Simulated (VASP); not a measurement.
# SrCl2 (Imm2) in VASP: notebook

Runs on SrCl2. Level: r2SCAN. Tasks: single point.

Program: VASP 6.6.1. These are calculated values, not measurements. Logs are shortened: lines on timing, memory, paths and dates and some standing lists are left out, and cuts for length are marked.

## (1) The cell of the first run

Symmetry: Imm2, No. 44, orthorhombic system. Conventional cell: a = 4.929 Å, b = 6.971 Å, c = 4.929 Å, α = 90.00°, β = 90.00°, γ = 90.00°. Within 3.9 Å of Sr (site symmetry mm2) lie 8 Cl at 2.98 to 3.06 Å. Within 3.9 Å of Cl (site symmetry m) lie 4 Sr at 2.98 to 3.06 Å and 6 Cl at 3.49 Å.

## (2) Single point, r2SCAN (all Cl atoms moved -0.050 Å, as atom 2 along Cartesian [1 -1 0])

POSCAR reads:

```
SrCl2
1.0
    0.0000000000      3.4855000000      3.4855000000
    3.4855000000      0.0000000000      3.4855000000
    3.4855000000      3.4855000000      0.0000000000
Sr Cl
1 2
Direct
    0.0000000000      0.0000000000      0.0000000000
    0.2601435487      0.2398564513      0.2500000000
    0.7601435487      0.7398564513      0.7500000000
```

INCAR.step1 reads:

```
PREC = Accurate
ENCUT = 520
ISMEAR = 0
SIGMA = 0.05
LREAL = F
LASPH = T
NELM = 80
NBANDS = 19
GGA = PE
ALGO = Normal
EDIFF = 1E-4
LWAVE = T
LCHARG = F
```

INCAR.step2 reads:

```
PREC = Accurate
ENCUT = 520
EDIFF = 1E-6
ISMEAR = 0
SIGMA = 0.05
LREAL = F
LASPH = T
NELM = 80
ALGO = Normal
ISIF = 2
LWAVE = F
LCHARG = F
METAGGA = R2SCAN
LMIXTAU = T
NBANDS = 19
ISTART = 1
```

KPOINTS reads:

```
Automatic mesh
0
Gamma
  6 6 6
```

Potentials or basis: VASP PAW PBE potentials, release 64 (Sr_sv, Cl).

Launch:

```console
cat potpaw_PBE.64/Sr_sv/POTCAR potpaw_PBE.64/Cl/POTCAR > POTCAR
cp INCAR.step1 INCAR
mpirun -np 1 vasp_std > vasp.out
cp INCAR.step2 INCAR
mpirun -np 1 vasp_std > vasp.out
```

OUTCAR:

```text
PREC = Accurate
   ENCUT = 520
   EDIFF = 1E-6
   ISMEAR = 0
   LREAL = F
   LASPH = T
   NELM = 80
   ISIF = 2
   METAGGA = R2SCAN
   ISTART = 1

 ion  position               nearest neighbor table
   1  0.000  0.000  0.000-   3 2.98   2 2.98   2 3.02   3 3.02   2 3.02   3 3.02   2 3.06   3 3.06

   2  0.260  0.240  0.250-   1 2.98   1 3.02   1 3.02   1 3.06
   3  0.760  0.740  0.750-   1 2.98   1 3.02   1 3.02   1 3.06

  LATTYP: Found a face centered cubic cell.
 ALAT       =     6.9710000000

  Lattice vectors:

 A1 = (   0.0000000000,   3.4855000000,   3.4855000000)
 A2 = (   3.4855000000,   0.0000000000,   3.4855000000)
 A3 = (   3.4855000000,   3.4855000000,   0.0000000000)

Analysis of symmetry for initial positions (statically):
=====================================================================
 Subroutine PRICEL returns:
 Original cell was already a primitive cell.

 Routine SETGRP: Setting up the symmetry group for a
 face centered cubic supercell.

 Subroutine GETGRP returns: Found  4 space group operations
 (whereof  4 operations were pure point group operations)
 out of a pool of 48 trial point group operations.

The static configuration has the point symmetry C_2v.

Analysis of symmetry for dynamics (positions and initial velocities):
=====================================================================
 Subroutine PRICEL returns:
 Original cell was already a primitive cell.

 Routine SETGRP: Setting up the symmetry group for a
 face centered cubic supercell.

 Subroutine GETGRP returns: Found  4 space group operations
 (whereof  4 operations were pure point group operations)
 out of a pool of 48 trial point group operations.

The dynamic configuration has the point symmetry C_2v.

 Subroutine INISYM returns: Found  4 space group operations
 (whereof  4 operations are pure point group operations),
 and found     1 'primitive' translations

----------------------------------------------------------------------------------------

                                     Primitive cell

  volume of cell :      84.6887

  direct lattice vectors                    reciprocal lattice vectors
     0.000000000  3.485500000  3.485500000    -0.143451442  0.143451442  0.143451442
[... 85 lines left out ...]
   LASPH  =      T    aspherical Exc in radial PAW
   ENCUT  =  520.0 eV  38.22 Ry    6.18 a.u.   9.17  9.17  9.17*2*pi/ulx,y,z
   NELM   =     80;   NELMIN=  2; NELMDL=  0     # of ELM steps
   EDIFF  = 0.1E-05   stopping-criterion for ELM
   LREAL  =      F    real-space projection
   EDIFFG = 0.1E-04   stopping-criterion for IOM
   NSW    =      0    number of steps for IOM
   IBRION =     -1    ionic relax: 0-MD 1-quasi-New 2-CG
   NFREE  =      0    steps in history (QN), initial steepest desc. (CG)
   ISIF   =      2    stress and relaxation
   ISYM   =      2    0-nonsym 1-usesym 2-fastsym
   POTIM  = 0.5000    time-step for ionic-motion
   TEBEG  =    0.0;   TEEND  =   0.0 temperature during run
   PSTRESS=    0.0 pullay stress
   NELECT =      24.0000    total number of electrons
   NUPDOWN=      -1.0000    fix difference up-down
   EMIN   =  10.00;   EMAX   =-10.00  energy-range for DOS
   EFERMI =   0.00;   METHOD = LEGACY
   ISMEAR =     0;   SIGMA  =   0.05  broadening in eV -4-tet -1-fermi 0-gaus
   EFERMI_NEDOS =   21; number of points for ismear=-14 and -15
   IALGO  =     38    algorithm
   IMIX   =      4    mixing-type and parameters
     AMIX     =   0.40;   BMIX     =  1.00
     AMIX_MAG =   1.60;   BMIX_MAG =  1.00
  volume/ion in A,a.u.               =      28.23       190.50
  Fermi-wavevector in a.u.,A,eV,Ry     =   1.075318  2.032056 15.732530  1.156308
  Thomas-Fermi vector in A             =   2.211171
   LORBIT       =      0    0 simple, 1 ext, 2 COOP (PROOUT), +10 PAW based schemes
   METAGGA = R2SCAN    functional components
   LHFCALC =     F    Hartree Fock is set to
   AEXX    =    0.0000 exact exchange contribution
   IVDW    =     0    specifies the selected vdW correction
   LEPSILON=     F    determine dielectric tensor
   LRPA    =     F    only Hartree local field effects (RPA)
 non-spin polarized calculation
 Gauss-broadening in eV      SIGMA  =   0.05
  energy-cutoff  :      520.00
  volume of cell :       84.69
 maximum number of plane-waves:      2301
 NGX is ok and might be reduce to    40

 number of electron      24.0000002 magnetization

 Free energy of the ion-electron system (eV)
  ---------------------------------------------------
  ext. energy  EPLUGINS =         0.00000000
  ---------------------------------------------------
  free energy    TOTEN  =       -35.69154667 eV

  energy without entropy =      -35.69154667  energy(sigma->0) =      -35.69154667

 E-fermi :   0.0802     XC(G=0):  -8.7786

 val. band max:       -0.2022494278   @ k =   0.5000   0.5000   0.0000
 cond. band min:       5.7709951686   @ k =   0.0000   0.0000   0.0000
 fundamental gap:      5.9732445963
 Fermi energy:         0.0802128557

 k-point     1 :       0.0000    0.0000    0.0000
  band No.  band energies     occupation
      1     -34.1449      2.00000
      2     -15.5185      2.00000
      3     -15.5166      2.00000
      4     -15.5162      2.00000
      5     -14.0992      2.00000
      6     -13.2215      2.00000
[... 505 lines left out ...]
      6     -13.3466      2.00000
[... 11 lines left out ...]
     18       9.4524      0.00000
     19      10.3215      0.00000

 [... further k-points ...]

------------------------ aborting loop because EDIFF is reached ----------------------------------------

  FORCE on cell =-STRESS in cart. coord.  units (eV):
  Direction    XX          YY          ZZ          XY          YZ          ZX
  --------------------------------------------------------------------------------------
  -------------------------------------------------------------------------------------
  Total        0.2408275      0.2408275      0.2457118     -0.0172164      0.0000000      0.0000000
  in kB        4.5560803      4.5560803      4.6484841     -0.3257083      0.0000000      0.0000000
  external PRESSURE =       4.5868816 kB  Pullay stress =       0.0000000 kB

 VOLUME and BASIS-vectors are now :
 -----------------------------------------------------------------------------
  energy-cutoff  :      520.00
  volume of cell :       84.69
      direct lattice vectors                 reciprocal lattice vectors
     0.000000000  3.485500000  3.485500000    -0.143451442  0.143451442  0.143451442
     3.485500000  0.000000000  3.485500000     0.143451442 -0.143451442  0.143451442
     3.485500000  3.485500000  0.000000000     0.143451442  0.143451442 -0.143451442

 POSITION                                       TOTAL-FORCE (eV/Angst)
 -----------------------------------------------------------------------------------
      0.00000      0.00000      0.00000        -0.106990      0.106990      0.000000
      1.70739      1.77811      1.74275         0.053495     -0.053495     -0.007757
      5.19289      5.26361      5.22825         0.053495     -0.053495      0.007757
 -----------------------------------------------------------------------------------
    total drift:                               -0.000145      0.000145      0.000000

  FREE ENERGIE OF THE ION-ELECTRON SYSTEM (eV)
  ---------------------------------------------------
  free  energy   TOTEN  =       -35.6915466718 eV

  energy  without entropy=      -35.6915466718  energy(sigma->0) =      -35.69154667
```

OUTCAR.step1:

```text
PREC = Accurate
   ENCUT = 520
   ISMEAR = 0
   LREAL = F
[... 755 lines left out ...]
      0.00000      0.00000      0.00000        -0.098038      0.098038     -0.000000
      1.70739      1.77811      1.74275         0.049019     -0.049019     -0.006594
      5.19289      5.26361      5.22825         0.049019     -0.049019      0.006594
 -----------------------------------------------------------------------------------
    total drift:                               -0.000416      0.000416      0.000000

  FREE ENERGIE OF THE ION-ELECTRON SYSTEM (eV)
  ---------------------------------------------------
  free  energy   TOTEN  =       -12.7773299832 eV

  energy  without entropy=      -12.7773299832  energy(sigma->0) =      -12.77732998
```

It took 4.1 min on 1 thread of Intel Xeon 8481C, shared host; peak memory 0.29 GiB.

What came out:

| Property | Result |
| --- | --- |
| Free energy | -35.6915 eV |
| Pressure | 0.5 GPa |
| Largest force | 0.151 eV/Å |
| Band gap on the k mesh | 5.97 eV (least direct gap 5.99 eV) |

Forces on the atoms (eV/Å):
```
Sr  -0.107  0.107  0.000
Cl   0.053 -0.053 -0.008
Cl   0.053 -0.053  0.008
```

Levels at points of the mesh, in eV from the valence-band top:
```csv
k point,band 10,band 11,band 12,band 13,band 14,band 15
"(0.00, 0.00, 0.00)",-0.35,-0.35,-0.35,5.97,6.69,6.69
"(0.50, 0.00, 0.00)",-1.35,-1.07,-1.07,7.29,7.29,8.10
"(0.00, 0.00, 0.50)",-1.35,-1.08,-1.07,7.29,7.29,8.24
"(0.50, 0.50, 0.00)",-0.41,-0.40,0.00,5.99,7.79,8.22
"(0.00, 0.50, 0.50)",-0.41,-0.40,0.00,5.99,7.80,8.22
```

Caveat: the cell differs from its parent crystal (all Cl atoms moved -0.050 Å, as atom 2 along Cartesian [1 -1 0]); the PAW data sets were made with another functional, which shifts forces and pressure a little.

## (3) Single point, r2SCAN (all Cl atoms moved +0.062 Å, as atom 2 along Cartesian [1 -1 0])

POSCAR reads:

```
SrCl2
1.0
    0.0000000000      3.4855000000      3.4855000000
    3.4855000000      0.0000000000      3.4855000000
    3.4855000000      3.4855000000      0.0000000000
Sr Cl
1 2
Direct
    0.0000000000      0.0000000000      0.0000000000
    0.2373205641      0.2626794359      0.2500000000
    0.7373205641      0.7626794359      0.7500000000
```

INCAR.step1 reads:

```
ALGO     = Normal         # electronic algorithm
EDIFF    = 1E-4           # SCF threshold, eV
ENCUT    = 520            # plane-wave cutoff, eV
GGA      = PE             # functional
ISMEAR   = 0              # smearing method
LASPH    = T              # aspherical terms in the spheres
LCHARG   = F              # write CHGCAR
LREAL    = F              # projectors in reciprocal space
LWAVE    = T              # write WAVECAR
NBANDS   = 19             # bands
NELM     = 80             # most SCF steps
PREC     = Accurate       # precision mode
SIGMA    = 0.05           # smearing width, eV
```

INCAR.step2 reads:

```
ALGO     = Normal         # electronic algorithm
EDIFF    = 1E-7           # SCF threshold, eV
ENCUT    = 520            # plane-wave cutoff, eV
ISIF     = 2              # what is computed and relaxed
ISMEAR   = 0              # smearing method
ISTART   = 1            
LASPH    = T              # aspherical terms in the spheres
LCHARG   = T              # write CHGCAR
LELF     = T              # ELF
LMIXTAU  = T            
LREAL    = F              # projectors in reciprocal space
LVHAR    = T            
LWAVE    = F              # write WAVECAR
METAGGA  = R2SCAN         # meta-GGA
NBANDS   = 19             # bands
NELM     = 80             # most SCF steps
PREC     = Accurate       # precision mode
SIGMA    = 0.05           # smearing width, eV
```

KPOINTS reads:

```
k-points
0
Gamma
  6 6 6
```

Potentials or basis: VASP PAW PBE potentials, release 64 (Sr_sv, Cl).

Launch:

```console
cat potpaw_PBE.64/Sr_sv/POTCAR potpaw_PBE.64/Cl/POTCAR > POTCAR
cp INCAR.step1 INCAR
mpirun -np 1 vasp_std > vasp.out
cp INCAR.step2 INCAR
mpirun -np 1 vasp_std > vasp.out
```

Run time: 5.3 min. Hardware: 1 thread of Intel Xeon 8481C, shared host; peak memory 0.3 GiB.

The run converged. Its results:

| Property | Result |
| --- | --- |
| Free energy | -35.6894 eV |
| Pressure | 0.5 GPa |
| Largest force | 0.190 eV/Å |
| Band gap on the k mesh | 5.97 eV (least direct gap 5.99 eV) |

Forces on the atoms (eV/Å):
```
Sr   0.134 -0.134  0.000
Cl  -0.067  0.067 -0.012
Cl  -0.067  0.067  0.012
```

Stress tensor (GPa, compression positive):
```
 0.48 -0.05  0.00
-0.05  0.48  0.00
 0.00  0.00  0.50
```

Levels at points of the mesh, in eV from the valence-band top:
```csv
k point,band 10,band 11,band 12,band 13,band 14,band 15
"(0.00, 0.00, 0.00)",-0.36,-0.35,-0.35,5.97,6.69,6.69
"(0.50, 0.00, 0.00)",-1.35,-1.08,-1.07,7.29,7.29,8.07
"(0.00, 0.00, 0.50)",-1.35,-1.08,-1.08,7.29,7.29,8.24
"(0.50, 0.50, 0.00)",-0.41,-0.40,0.00,5.99,7.79,8.22
"(0.00, 0.50, 0.50)",-0.41,-0.40,0.00,5.99,7.80,8.21
```

Caveat: the cell differs from its parent crystal (all Cl atoms moved +0.062 Å, as atom 2 along Cartesian [1 -1 0]); the PAW data sets were made with another functional, which shifts forces and pressure a little. A k mesh can miss the band edges.
